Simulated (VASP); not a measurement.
## MnO: single point with PBE

MnO:

```
Mn O
1.0
     0.00000    2.03733    2.03733
     2.03733    0.00000    2.03733
     2.03733    2.03733    0.00000
Mn O
1 1
Direct
  0.00000 0.00000 0.00000
  0.50000 0.50000 0.50000
```

```
Program                : VASP 6.6.1
Task                   : single point
Functional             : PBE
Potentials or basis    : VASP PAW PBE potentials, release 64 (Mn_sv, O)
Cutoff                 : 700 eV
k mesh                 : 14 × 14 × 14
Occupations            : gaussian, width 0.05 eV
Spin                   : no spin polarisation
Dipole correction      : no
Further INCAR settings : ALGO = Normal; EDIFF = 1e-06; NBANDS = 18
```

| Property | Result |
| --- | --- |
| Pressure | 4.3 GPa |
| Band gap on the k mesh | zero (an odd number of electrons rules out a gap without spin polarisation) |

Levels at points of the mesh, in eV from the Fermi level:
| k point | band 7 | band 8 | band 9 | band 10 | band 11 | band 12 | band 13 | band 14 | band 15 | band 16 |
| --- | --- | --- | --- | --- | --- | --- | --- | --- | --- | --- |
| (0.00, 0.00, 0.00) | -4.90 | -4.90 | -1.80 | -1.80 | -1.80 | -0.97 | -0.97 | 1.78 | 15.57 | 19.60 |
| (0.50, 0.00, 0.00) | -7.34 | -7.34 | -0.23 | -0.23 | 0.04 | 2.52 | 2.52 | 4.98 | 11.03 | 14.75 |
| (0.50, 0.50, 0.00) | -6.09 | -6.09 | -3.64 | -0.23 | 0.29 | 0.29 | 0.62 | 8.37 | 10.01 | 13.26 |

Run time: 46 s on 1 thread of Intel(R) Xeon(R) Platinum 8488C (Sapphire Rapids), on a shared host, peak memory 0.19 GiB.

Caveat: the cell stands under pressure; an odd number of electrons without spin polarisation forces a metal; a magnetic or distorted state may lie lower; the run has no spin polarisation; semilocal functionals often make such compounds metallic where correlation or magnetic order opens a gap, which also shifts bond lengths. With open d or f shells a metallic result of PBE can be an artefact of self-interaction; +U or a hybrid may open a gap.
